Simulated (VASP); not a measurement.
A run of VASP 6.6.1:

The input INCAR:

```
PREC = Accurate
ENCUT = 500
EDIFF = 1E-6
ISMEAR = 0
SIGMA = 0.01
LREAL = False
LASPH = True
NELM = 120
ALGO = Normal
ISIF = 2
LWAVE = False
LCHARG = False
NBANDS = 11
GGA_COMPAT = False
```

Contents of KPOINTS:

```
Automatic mesh
0
Gamma
  8 8 8
```

Contents of POSCAR:

```
BP
1.0
    0.0000000000      2.2454660540      2.2454660540
    2.2454660540      0.0000000000      2.2454660540
    2.2454660540      2.2454660540      0.0000000000
B P
1 1
Direct
    0.0000000000      0.0000000000      0.0000000000
    0.7500000000      0.7500000000      0.7500000000
```

Potentials or basis: VASP PAW LDA potentials, release 64 (B, P).

Run with:

```sh
$ cat potpaw_LDA.64/B/POTCAR potpaw_LDA.64/P/POTCAR > POTCAR
$ mpirun -np 1 vasp_std > vasp.out
```

Hardware: 1 thread of Intel(R) Xeon(R) Processor (Emerald Rapids) (shared host).

Question: How long does it take, and how much memory?

Answer: Run time: 5.9 s on 1 thread of Intel(R) Xeon(R) Processor (Emerald Rapids), with other jobs on the host, peak memory 0.12 GiB. Counts: scf iterations 12, k points 29.
